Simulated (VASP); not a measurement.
A run of VASP 6.6.1 is set up as follows.

Contents of INCAR:

```
PREC = Accurate ; ENCUT = 520
EDIFF = 1E-6 ; ISMEAR = 0
SIGMA = 0.1 ; LREAL = False
LASPH = True ; NELM = 60
ALGO = Normal ; ISIF = 2
LWAVE = False ; LCHARG = True
GGA = PE ; LELF = True
LVHAR = True ; NBANDS = 12
```

KPOINTS

```
regular mesh
0
Gamma
  6 6 6
```

File POSCAR:

```
Be2H3
1.0
    2.0103916332      1.1607001506      3.0518975470
   -2.0103916332      1.1607001506      3.0518975470
    0.0000000000     -2.3214003013      3.0518975470
Be H
2 3
Direct
    0.3656291889      0.3656291889      0.3656291889
    0.6343708111      0.6343708111      0.6343708111
    0.0000000000      0.3157060901      0.6842939099
    0.6842939099      0.0000000000      0.3157060901
    0.3157060901      0.6842939099      0.0000000000
```

Potentials or basis: VASP PAW PBE potentials, release 64 (Be, H).

Run with:

```bash
$ cat potpaw_PBE.64/Be/POTCAR potpaw_PBE.64/H/POTCAR > POTCAR
$ mpirun -np 1 vasp_std > vasp.out
```

Problem. Predict the band gap on the k mesh.

Solution. Zero (an odd number of electrons rules out a gap without spin polarisation).

Problem. What does it give for the pressure?

Solution. 0.1 GPa.

Problem. What does it give for the largest force?

Solution. 0.018 eV/Å.

Forces in eV/Å, atoms in the order of the input:
```
Be   0.000  0.000  0.009
Be   0.000  0.000 -0.009
H    0.009 -0.016  0.000
H    0.009  0.016  0.000
H   -0.018  0.000  0.000
```

Caveat: an odd number of electrons without spin polarisation forces a metal; a magnetic or distorted state may lie lower.

Run time: the PBE single point behind this (5 atoms in its input) took 8 s (wall time) on one MPI rank of Intel Xeon 6975P-C (Granite Rapids). The host was shared with other jobs.
